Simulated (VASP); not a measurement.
# AlCo (P4/mmm) in VASP: a series of runs

Runs on AlCo. Level: PBEsol. Tasks: single point.

Program: VASP 6.6.1. These are calculated values, not measurements. Logs are shortened: lines on timing, memory, paths and dates and some standing lists are left out, and cuts for length are marked.

## Step 1: The cell of the first run

Symmetry: P4/mmm, No. 123, tetragonal system. Conventional cell: a = 2.586 Å, b = 2.586 Å, c = 3.362 Å, α = 90.00°, β = 90.00°, γ = 90.00°. Within 3.4 Å of Al (site symmetry 4/mmm) lie 8 Co at 2.48 Å and 6 Al at 2.59 to 3.36 Å. Co (site symmetry 4/mmm) has 8 Al at 2.48 Å and 6 Co at 2.59 to 3.36 Å within 3.4 Å.

## Step 2: Single point, PBEsol

Input file INCAR:

```
SYSTEM = AlCo
PREC = Accurate
ENCUT = 520
EDIFF = 1E-6
ISMEAR = 0
SIGMA = 0.15
LREAL = .FALSE.
LASPH = .TRUE.
NELM = 80
ALGO = Fast
ISIF = 2
LWAVE = .FALSE.
LCHARG = .FALSE.
GGA = PS
NBANDS = 13
```

Input file KPOINTS:

```
regular mesh
0
G
  24 24 24
  0 0 0
```

Input file POSCAR:

```
AlCo
1.0
    2.5862231461      0.0000000000      0.0000000000
    0.0000000000      2.5862231461      0.0000000000
    0.0000000000      0.0000000000      3.3620900900
Al Co
1 1
Direct
    0.0000000000      0.0000000000      0.0000000000
    0.5000000000      0.5000000000      0.5000000000
```

Potentials or basis: VASP PAW PBE potentials, release 64 (Al, Co).

Command:

```
cat potpaw_PBE.64/Al/POTCAR potpaw_PBE.64/Co/POTCAR > POTCAR
mpirun -np 1 vasp_std > vasp.out
```

OUTCAR:

```text
SYSTEM = AlCo
   PREC = Accurate
   ENCUT = 520
   EDIFF = 1E-6
   ISMEAR = 0
   LREAL = .FALSE.
   LASPH = .TRUE.
   NELM = 80
   ISIF = 2
   GGA = PS

 ion  position               nearest neighbor table
   1  0.000  0.000  0.000-   2 2.48   2 2.48   2 2.48   2 2.48   2 2.48   2 2.48   2 2.48   2 2.48

   2  0.500  0.500  0.500-   1 2.48   1 2.48   1 2.48   1 2.48   1 2.48   1 2.48   1 2.48   1 2.48

  LATTYP: Found a simple tetragonal cell.
 ALAT       =     2.5862231461
 C/A-ratio  =     1.3000000000

  Lattice vectors:

 A1 = (   2.5862231461,   0.0000000000,   0.0000000000)
 A2 = (   0.0000000000,   2.5862231461,   0.0000000000)
 A3 = (   0.0000000000,   0.0000000000,   3.3620900900)

Analysis of symmetry for initial positions (statically):
=====================================================================
 Subroutine PRICEL returns:
 Original cell was already a primitive cell.

 Routine SETGRP: Setting up the symmetry group for a
 simple tetragonal supercell.

 Subroutine GETGRP returns: Found 16 space group operations
 (whereof 16 operations were pure point group operations)
 out of a pool of 16 trial point group operations.

The static configuration has the point symmetry D_4h.

Analysis of symmetry for dynamics (positions and initial velocities):
=====================================================================
 Subroutine PRICEL returns:
 Original cell was already a primitive cell.

 Routine SETGRP: Setting up the symmetry group for a
 simple tetragonal supercell.

 Subroutine GETGRP returns: Found 16 space group operations
 (whereof 16 operations were pure point group operations)
 out of a pool of 16 trial point group operations.

The dynamic configuration has the point symmetry D_4h.

 Subroutine INISYM returns: Found 16 space group operations
 (whereof 16 operations are pure point group operations),
 and found     1 'primitive' translations

----------------------------------------------------------------------------------------

                                     Primitive cell

  volume of cell :      22.4875

  direct lattice vectors                    reciprocal lattice vectors
     2.586223146  0.000000000  0.000000000     0.386664237  0.000000000  0.000000000
     0.000000000  2.586223146  0.000000000     0.000000000  0.386664237  0.000000000
     0.000000000  0.000000000  3.362090090     0.000000000  0.000000000  0.297434029

  length of vectors
     2.586223146  2.586223146  3.362090090     0.386664237  0.386664237  0.297434029

  position of ions in fractional coordinates (direct lattice)
     0.000000000  0.000000000  0.000000000
     0.500000000  0.500000000  0.500000000

  ion indices of the primitive-cell ions
   primitive index   ion index
                 1           1
                 2           2

----------------------------------------------------------------------------------------

 KPOINTS: regular mesh

Automatic generation of k-mesh.
 Grid dimensions read from file:
 generate k-points for:   24   24   24

 Generating k-lattice:

  Cartesian coordinates                     Fractional coordinates (reciprocal lattice)
     0.016111010  0.000000000  0.000000000     0.041666667  0.000000000  0.000000000
     0.000000000  0.016111010  0.000000000     0.000000000  0.041666667  0.000000000
     0.000000000  0.000000000  0.012393085     0.000000000  0.000000000  0.041666667

  Length of vectors
     0.016111010  0.016111010  0.012393085

  Shift w.r.t. Gamma in fractional coordinates (k-lattice)
     0.000000000  0.000000000  0.000000000

 Subroutine IBZKPT returns following result:
 ===========================================

 Found   1183 irreducible k-points:

 Following reciprocal coordinates:
            Coordinates               Weight
  0.000000  0.000000  0.000000      1.000000
  0.041667  0.000000  0.000000      4.000000
  0.083333  0.000000  0.000000      4.000000
  0.125000  0.000000  0.000000      4.000000
  0.166667  0.000000  0.000000      4.000000
  0.208333  0.000000  0.000000      4.000000
[... 16 lines left out ...]
  0.416667  0.041667  0.000000      8.000000
  0.458333  0.041667  0.000000      8.000000
 [... further k-points ...]
   k-points           NKPTS =   1183   k-points in BZ     NKDIM =   1183   number of bands    NBANDS=     13
   number of dos      NEDOS =    301   number of ions     NIONS =      2
   total plane-waves  NPLWV =  11200
   dimension x,y,z NGX =    20 NGY =   20 NGZ =   28
   dimension x,y,z NGXF=    40 NGYF=   40 NGZF=   56
   ions per type =               1   1
   NGX,Y,Z   is equivalent  to a cutoff of  12.86, 12.86, 13.85 a.u.
   NGXF,Y,Z  is equivalent  to a cutoff of  25.71, 25.71, 27.69 a.u.
 SYSTEM =  AlCo
   PREC   = accura    normal or accurate (medium, high low for compatibility)
   ISTART =      0    job   : 0-new  1-cont  2-samecut
   ICHARG =      2    charge: 1-file 2-atom 10-const
   ISPIN  =      1    spin polarized calculation?
   LNONCOLLINEAR =      F non collinear calculations
   LSORBIT =      F    spin-orbit coupling
   LASPH  =      T    aspherical Exc in radial PAW
   ENCUT  =  520.0 eV  38.22 Ry    6.18 a.u.   4.81  4.81  6.25*2*pi/ulx,y,z
   NELM   =     80;   NELMIN=  2; NELMDL= -5     # of ELM steps
   EDIFF  = 0.1E-05   stopping-criterion for ELM
   LREAL  =      F    real-space projection
   EDIFFG = 0.1E-04   stopping-criterion for IOM
   NSW    =      0    number of steps for IOM
   IBRION =     -1    ionic relax: 0-MD 1-quasi-New 2-CG
   NFREE  =      0    steps in history (QN), initial steepest desc. (CG)
   ISIF   =      2    stress and relaxation
   ISYM   =      2    0-nonsym 1-usesym 2-fastsym
   POTIM  = 0.5000    time-step for ionic-motion
   TEBEG  =    0.0;   TEEND  =   0.0 temperature during run
   PSTRESS=    0.0 pullay stress
   NELECT =      12.0000    total number of electrons
   NUPDOWN=      -1.0000    fix difference up-down
   EMIN   =  10.00;   EMAX   =-10.00  energy-range for DOS
   EFERMI =   0.00;   METHOD = LEGACY
   ISMEAR =     0;   SIGMA  =   0.15  broadening in eV -4-tet -1-fermi 0-gaus
   EFERMI_NEDOS =   21; number of points for ismear=-14 and -15
   IALGO  =     68    algorithm
   IMIX   =      4    mixing-type and parameters
     AMIX     =   0.40;   BMIX     =  1.00
     AMIX_MAG =   1.60;   BMIX_MAG =  1.00
  volume/ion in A,a.u.               =      11.24        75.88
  Fermi-wavevector in a.u.,A,eV,Ry     =   1.327868  2.509306 23.990236  1.763233
  Thomas-Fermi vector in A             =   2.457148
   LORBIT       =      0    0 simple, 1 ext, 2 COOP (PROOUT), +10 PAW based schemes
   GGA     = PS    functional components
   LHFCALC =     F    Hartree Fock is set to
   AEXX    =    0.0000 exact exchange contribution
   IVDW    =     0    specifies the selected vdW correction
   LEPSILON=     F    determine dielectric tensor
   LRPA    =     F    only Hartree local field effects (RPA)
 non-spin polarized calculation
 RMM-DIIS sequential band-by-band and
 Gauss-broadening in eV      SIGMA  =   0.15
  energy-cutoff  :      520.00
  volume of cell :       22.49
 maximum number of plane-waves:       624
 NGX is ok and might be reduce to    20
   NGX =  9   NGY =  9   NGZ = 13

 number of electron      12.0000003 magnetization

 Free energy of the ion-electron system (eV)
  ---------------------------------------------------
  ext. energy  EPLUGINS =         0.00000000
  ---------------------------------------------------
  free energy    TOTEN  =       -12.76208757 eV

  energy without entropy =      -12.74563226  energy(sigma->0) =      -12.75385991

 E-fermi :  10.5148     XC(G=0): -12.5283

 val. band max:       10.5147048228   @ k =   0.5000   0.1667   0.3750
 cond. band min:      10.5148813095   @ k =   0.4167   0.4167   0.2917
 fundamental gap:      0.0001764867
 Fermi energy:        10.5148344184

 k-point     1 :       0.0000    0.0000    0.0000
  band No.  band energies     occupation
      1      -0.5067      2.00000
      2       7.4298      2.00000
      3       7.9118      2.00000
      4      10.0127      2.00000
      5      10.0127      2.00000
      6      10.6614      0.16703
      7      11.5396      0.00000
      8      17.0282      0.00000
      9      20.4287      0.00000
     10      20.4287      0.00000
     11      20.4996      0.00000
     12      28.2640      0.00000
     13      31.8036      0.00000

 k-point     2 :       0.0417    0.0000    0.0000
  band No.  band energies     occupation
      1      -0.4671      2.00000
      2       7.4486      2.00000
      3       7.9206      2.00000
      4       9.9171      2.00000
      5      10.0161      2.00000
      6      10.6429      0.22714
      7      11.6619      0.00000
      8      17.0283      0.00000
      9      19.3423      0.00000
     10      20.4737      0.00000
     11      21.4794      0.00000
     12      28.4576      0.00000
     13      30.7776      0.00000

 k-point     3 :       0.0833    0.0000    0.0000
  band No.  band energies     occupation
      1      -0.3483      2.00000
      2       7.5032      2.00000
      3       7.9450      2.00000
      4       9.6920      2.00000
      5      10.0259      2.00000
      6      10.5893      0.48243
      7      11.9673      0.00000
      8      17.0070      0.00000
      9      18.2025      0.00000
     10      20.6075      0.00000
     11      22.3286      0.00000
     12      29.0285      0.00000
     13      29.4685      0.00000
[... 305 lines left out ...]
 k-point    23 :       0.4167    0.0417    0.0000
  band No.  band energies     occupation
      1       3.2416      2.00000
      2       6.2260      2.00000
      3       8.0446      2.00000
      4       8.4075      2.00000
      5       9.7548      2.00000
      6      10.1607      1.99916
      7      11.9530      0.00000
      8      16.3219      0.00000
      9      17.9154      0.00000
     10      20.6322      0.00000
     11      23.2437      0.00000
     12      23.8498      0.00000
     13      26.9844      0.00000

 k-point    24 :       0.4583    0.0417    0.0000
  band No.  band energies     occupation
      1       3.9253      2.00000
      2       5.5310      2.00000
      3       7.9847      2.00000
      4       8.4543      2.00000
      5       9.7115      2.00000
      6      10.1714      1.99880
      7      11.8816      0.00000
      8      16.8182      0.00000
      9      18.0032      0.00000
     10      19.9916      0.00000
     11      23.1621      0.00000
     12      24.2235      0.00000
     13      26.2695      0.00000

 [... further k-points ...]
[... 5 lines left out ...]
  --------------------------------------------------------------------------------------
  -------------------------------------------------------------------------------------
  Total        1.7096229      1.7096229     -1.4032595      0.0000000      0.0000000      0.0000000
  in kB      121.8062522    121.8062522    -99.9786457      0.0000000      0.0000000      0.0000000
  external PRESSURE =      47.8779529 kB  Pullay stress =       0.0000000 kB

 VOLUME and BASIS-vectors are now :
 -----------------------------------------------------------------------------
  energy-cutoff  :      520.00
  volume of cell :       22.49
      direct lattice vectors                 reciprocal lattice vectors
     2.586223146  0.000000000  0.000000000     0.386664237  0.000000000  0.000000000
     0.000000000  2.586223146  0.000000000     0.000000000  0.386664237  0.000000000
     0.000000000  0.000000000  3.362090090     0.000000000  0.000000000  0.297434029

 POSITION                                       TOTAL-FORCE (eV/Angst)
 -----------------------------------------------------------------------------------
      0.00000      0.00000      0.00000         0.000000      0.000000      0.000000
      1.29311      1.29311      1.68105         0.000000      0.000000      0.000000
 -----------------------------------------------------------------------------------
    total drift:                               -0.000000      0.000000      0.000000

  FREE ENERGIE OF THE ION-ELECTRON SYSTEM (eV)
  ---------------------------------------------------
  free  energy   TOTEN  =       -12.7620875673 eV

  energy  without entropy=      -12.7456322555  energy(sigma->0) =      -12.75385991
```

Wall time 3 min (1 thread of AMD EPYC 9R45 (Zen 5), shared host); peak memory 0.42 GiB.

What came out:

```
Free energy            : -12.7621 eV
Pressure               : 4.8 GPa
Band gap on the k mesh : zero (bands 6 and 7 overlap by 3.16 eV)
```

Levels at points of the mesh, in eV from the Fermi level:
| k point | band 4 | band 5 | band 6 | band 7 | band 8 | band 9 |
| --- | --- | --- | --- | --- | --- | --- |
| (0.00, 0.00, 0.00) | -0.50 | -0.50 | 0.15 | 1.02 | 6.51 | 9.91 |
| (0.50, 0.00, 0.00) | -2.07 | -0.80 | -0.30 | 1.35 | 6.44 | 7.48 |
| (0.50, 0.50, 0.00) | -1.90 | -1.07 | -1.07 | 0.73 | 4.27 | 5.56 |
| (0.00, 0.00, 0.50) | -0.89 | -0.77 | -0.77 | 0.16 | 9.26 | 13.44 |
| (0.50, 0.00, 0.50) | -2.09 | -0.78 | -0.55 | -0.54 | 2.90 | 3.06 |
| (0.50, 0.50, 0.50) | -0.28 | 0.73 | 2.33 | 3.36 | 3.36 | 4.80 |

Caveat: the stress differs along the axes, from -10 to 12 GPa; the PAW data sets were made with another functional, which shifts forces and pressure a little; the run has no spin polarisation.

(Continued in part 2 of 3.)
